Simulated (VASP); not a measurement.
# Al (Fm-3m) in VASP: a series of runs, part 2 of 2

VASP 6.6.1.

## (5) Relaxation of cell and atoms, PBE+D3(BJ)

The input, INCAR:

```
PREC = Accurate
ENCUT = 600
EDIFF = 1E-6
ISMEAR = 0
SIGMA = 0.1
LREAL = False
LASPH = True
NELM = 80
ALGO = Normal
ISIF = 3
LWAVE = False
LCHARG = False
GGA = PE
IVDW = 12
IBRION = 2
NSW = 80
EDIFFG = -0.015
```

The input, KPOINTS:

```
regular mesh
0
Gamma
  10 10 10
```

The input, POSCAR:

```
Al
1.0
    3.9820785888      0.0000000000      0.0000000000
    0.0000000000     -3.9820785888      0.0000000000
    0.0000000000      0.0000000000     -3.9820785888
Al
4
Direct
    0.0000000000      0.5000000000      0.5000000000
    0.5000000000      0.0000000000      0.5000000000
    0.5000000000      0.5000000000      0.0000000000
    0.0000000000      0.0000000000      0.0000000000
```

Potentials or basis: VASP PAW PBE potentials, release 64 (Al).

Command:

```console
> cat potpaw_PBE.64/Al/POTCAR > POTCAR
> mpirun -np 1 vasp_std > vasp.out
```

OUTCAR:

```text
PREC = Accurate
   ENCUT = 600
   EDIFF = 1E-6
   ISMEAR = 0
   LREAL = False
   LASPH = True
   NELM = 80
   ISIF = 3
   GGA = PE
   IVDW = 12
   IBRION = 2
   NSW = 80
   EDIFFG = -0.015
 IVDW          = 12

 ion  position               nearest neighbor table
   1  0.000  0.500  0.500-   2 2.82   3 2.82   4 2.82   3 2.82   4 2.82   2 2.82   4 2.82   4 2.82
                             2 2.82   3 2.82   3 2.82   2 2.82
   2  0.500  0.000  0.500-   1 2.82   3 2.82   4 2.82   3 2.82   4 2.82   1 2.82   3 2.82   3 2.82
                             1 2.82   4 2.82   4 2.82   1 2.82
   3  0.500  0.500  0.000-   1 2.82   2 2.82   4 2.82   1 2.82   2 2.82   2 2.82   4 2.82   2 2.82
                             1 2.82   4 2.82   1 2.82   4 2.82
   4  0.000  0.000  0.000-   1 2.82   2 2.82   3 2.82   1 2.82   2 2.82   1 2.82   3 2.82   1 2.82
                             2 2.82   3 2.82   2 2.82   3 2.82

  LATTYP: Found a simple cubic cell.
 ALAT       =     3.9820785888

  Lattice vectors:

 A1 = (   3.9820785888,   0.0000000000,   0.0000000000)
 A2 = (   0.0000000000,  -3.9820785888,   0.0000000000)
 A3 = (   0.0000000000,   0.0000000000,  -3.9820785888)

Analysis of symmetry for initial positions (statically):
=====================================================================
[... 499 lines left out ...]
  band No.  band energies     occupation
      1      -1.9515      2.00000
      2       1.7003      2.00000
      3       5.1911      2.00000
      4       5.1911      2.00000
      5       8.5429      0.57745
      6       8.5429      0.57745
      7       9.1701      0.00000
      8       9.1701      0.00000
      9      11.9597      0.00000
     10      12.4891      0.00000

 [... further k-points ...]

------------------------ aborting loop because EDIFF is reached ----------------------------------------

 Edisp (eV)   -1.40867

 E8    (eV) :    -0.6303

  FORCE on cell =-STRESS in cart. coord.  units (eV):
  Direction    XX          YY          ZZ          XY          YZ          ZX
  --------------------------------------------------------------------------------------
  -------------------------------------------------------------------------------------
  Total       0.03205     0.03205     0.03205     0.00000     0.00000     0.00000
  in kB       0.81314     0.81314     0.81314     0.00000     0.00000     0.00000
  external pressure =        0.81 kB  Pullay stress =        0.00 kB

 VOLUME and BASIS-vectors are now :
 -----------------------------------------------------------------------------
  energy-cutoff  :      600.00
  volume of cell :       63.14
      direct lattice vectors                 reciprocal lattice vectors
     3.982078589  0.000000000  0.000000000     0.251125129  0.000000000  0.000000000
     0.000000000 -3.982078589  0.000000000     0.000000000 -0.251125129  0.000000000
     0.000000000  0.000000000 -3.982078589     0.000000000  0.000000000 -0.251125129

 POSITION                                       TOTAL-FORCE (eV/Angst)
 -----------------------------------------------------------------------------------
      0.00000     -1.99104     -1.99104         0.000000      0.000000      0.000000
      1.99104      0.00000     -1.99104        -0.000000     -0.000000     -0.000000
      1.99104     -1.99104      0.00000         0.000000     -0.000000      0.000000
      0.00000      0.00000      0.00000        -0.000000     -0.000000      0.000000
 -----------------------------------------------------------------------------------
    total drift:                               -0.000000     -0.000000      0.000000

  FREE ENERGIE OF THE ION-ELECTRON SYSTEM (eV)
  ---------------------------------------------------
  free  energy   TOTEN  =       -16.3467471870 eV

  energy  without entropy=      -16.3353279416  energy(sigma->0) =      -16.34103756

 reached required accuracy - stopping structural energy minimisation
```

CONTCAR:

```text
Al
   1.00000000000000
     3.9820785887999999    0.0000000000000000    0.0000000000000000
     0.0000000000000000   -3.9820785887999999    0.0000000000000000
     0.0000000000000000    0.0000000000000000   -3.9820785887999999
  Al
     4
Direct
     0.0000000000000000    0.5000000000000000    0.5000000000000000
     0.5000000000000000    0.0000000000000000    0.5000000000000000
     0.5000000000000000    0.5000000000000000    0.0000000000000000
     0.0000000000000000    0.0000000000000000    0.0000000000000000

  0.00000000E+00  0.00000000E+00  0.00000000E+00
  0.00000000E+00  0.00000000E+00  0.00000000E+00
  0.00000000E+00  0.00000000E+00  0.00000000E+00
  0.00000000E+00  0.00000000E+00  0.00000000E+00
```

Wall time 11 s (1 thread of Intel Xeon Platinum 8488C (Sapphire Rapids), shared host); peak memory 0.19 GiB.

Results:

```
Free energy                : -16.3467 eV
Pressure after relaxing    : 0.1 GPa
Band gap on the k mesh     : zero (band 6 reaches 9.80 eV, above the bottom of band 7 at 4.03 eV)
Dispersion energy per atom : -0.352 eV
```

Final structure:
```
Al
1.0
     3.98208    0.00000    0.00000
     0.00000   -3.98208    0.00000
     0.00000    0.00000   -3.98208
Al
4
Direct
  0.00000 0.50000 0.50000
  0.50000 0.00000 0.50000
  0.50000 0.50000 0.00000
  0.00000 0.00000 0.00000
```

Caveat: the relaxation stopped at its first step, so nothing moved; pairwise dispersion overbinds metals, which lowers pressure and volume.

## (6) Overview

```csv
task,cell,k mesh,cutoff (eV),gap on the mesh (eV),pressure (GPa)
single point,"a = 2.816 Å, angles 60.0°, 1 atom",18 × 18 × 18,520,none,0.0
single point,"a = 3.982 Å, 4 atoms",10 × 10 × 10,520,none,0.1
relaxation of cell and atoms,"relaxed from a = 2.820 Å, angles 60.0°, 1 atom",18 × 18 × 18,600,none,0.1
relaxation of cell and atoms,"relaxed from a = 3.982 Å, 4 atoms",10 × 10 × 10,600,none,0.1
```

Alike in all rows: level PBE+D3(BJ); potentials or basis VASP PAW PBE potentials, release 64 (Al); no spin polarisation; smearing gaussian 0.1 eV.

Caveats: pairwise dispersion overbinds metals, which lowers pressure and volume; the relaxation stopped at its first step, so nothing moved (some runs).

Absolute energies hang on the potentials; compare differences alone.
